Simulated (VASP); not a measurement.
A run of VASP 6.6.1 is set up as follows.

Contents of INCAR:

```
SYSTEM = B2Pd
PREC = Accurate
ENCUT = 500
EDIFF = 1E-6
ISMEAR = -1
SIGMA = 0.05
LREAL = .FALSE.
LASPH = .TRUE.
NELM = 120
ALGO = Normal
ISIF = 2
LWAVE = .FALSE.
LCHARG = .FALSE.
GGA = CA
NBANDS = 15
GGA_COMPAT = .FALSE.
```

KPOINTS

```
regular mesh
0
G
  16 16 12
  0 0 0
```

POSCAR

```
B2Pd
1.0
    2.9964481767      0.0000000000      0.0000000000
   -1.4982240884      2.5950002422      0.0000000000
    0.0000000000      0.0000000000      3.4282790892
Pd B
1 2
Direct
    0.0000000000      0.0000000000      0.0000000000
    0.3333333333      0.6666666667      0.5000000000
    0.6666666667      0.3333333333      0.5000000000
```

Potentials or basis: VASP PAW LDA potentials, release 64 (Pd, B).

Command:

```bash
$ cat potpaw_LDA.64/Pd/POTCAR potpaw_LDA.64/B/POTCAR > POTCAR
$ mpirun -np 1 vasp_std > vasp.out
```

Q: Estimate the band gap on the k mesh.

A: Zero (bands 8 and 9 overlap by 1.49 eV).

Q: Predict the pressure.

A: 4.2 GPa.

Stress tensor (GPa, compression positive):
```
4.51 0.00 0.00
0.00 4.51 0.00
0.00 0.00 3.64
```

Caveat: the cell stands under pressure.

The LDA single point behind this (3 atoms in its input) took 61 s of wall time on one MPI rank of Intel Xeon 8481C. The host was shared with other jobs.
